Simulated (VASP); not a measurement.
Here is a VASP 6.6.1 calculation.

INCAR

```
SYSTEM = Pa2C
ALGO = Normal
EDIFF = 1E-6
ENCUT = 520
GGA = PS
ISIF = 2
ISMEAR = 0
ISPIN = 2
LASPH = .TRUE.
LCHARG = .FALSE.
LMAXMIX = 6
LORBIT = 11
LREAL = .FALSE.
LWAVE = .FALSE.
MAGMOM = 2 2 0
NBANDS = 26
NELM = 150
PREC = Accurate
SIGMA = 0.05
```

KPOINTS

```
k-points
0
G
  6 6 4
  0 0 0
```

Contents of POSCAR:

```
Pa2C
1.0
    3.5614787336      0.0000000000      0.0000000000
   -1.7807393668      3.0843310583      0.0000000000
    0.0000000000      0.0000000000      5.7454043720
Pa C
2 1
Direct
    0.3333333333      0.6666666667      0.2520000000
    0.6666666667      0.3333333333      0.7480000000
    0.0000000000      0.0000000000      0.0000000000
```

Potentials or basis: VASP PAW PBE potentials, release 64 (Pa, C).

The run is started by

```sh
$ cat potpaw_PBE.64/Pa/POTCAR potpaw_PBE.64/C/POTCAR > POTCAR
$ mpirun -np 1 vasp_std > vasp.out
```

Question: Estimate the pressure.

Answer: -11.4 GPa.

Question: Predict the largest force.

Answer: 1.130 eV/Å.

Forces on the atoms (eV/Å):
```
Pa   0.000  0.000 -1.130
Pa   0.000  0.000  1.130
C    0.000  0.000  0.000
```

Caveat: the cell stands under tension; the PAW data sets were made with another functional, which shifts forces and pressure a little.

The PBEsol single point behind this (3 atoms in its input) needed 3.8 min of wall time on one MPI rank of AMD EPYC 7R43 (Zen 3). The host was shared, so the time is rough.
